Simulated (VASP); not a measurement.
A run of VASP 6.6.1:

File INCAR:

```
PREC = Accurate
ENCUT = 400
EDIFF = 1E-8
ISMEAR = -1
SIGMA = 0.05
LREAL = F
LASPH = T
NELM = 120
ALGO = Normal
ISIF = 2
LWAVE = F
LCHARG = F
GGA = PE
LEFG = T
NBANDS = 11
GGA_COMPAT = F
```

KPOINTS

```
Automatic mesh
0
Gamma
  9 9 9
```

Contents of POSCAR:

```
Si
1.0
    0.0000000000      2.7135600000      2.7135600000
    2.7135600000      0.0000000000      2.7135600000
    2.7135600000      2.7135600000      0.0000000000
Si
2
Direct
    0.7500000000      0.7500000000      0.7500000000
    0.5000000000      0.5000000000      0.5000000000
```

Potentials or basis: VASP PAW PBE potentials, release 64 (Si).

Launch:

```bash
$ cat potpaw_PBE.64/Si/POTCAR > POTCAR
$ mpirun -np 1 vasp_std > vasp.out
```

Hardware: 1 thread of Intel Xeon 8481C (shared host).

Task: Estimate the wall time of this run.

Result: It took 12 s on 1 thread of Intel Xeon 8481C, with other jobs on the host, peak memory 0.14 GiB. Counts: scf iterations 14, k points 35.
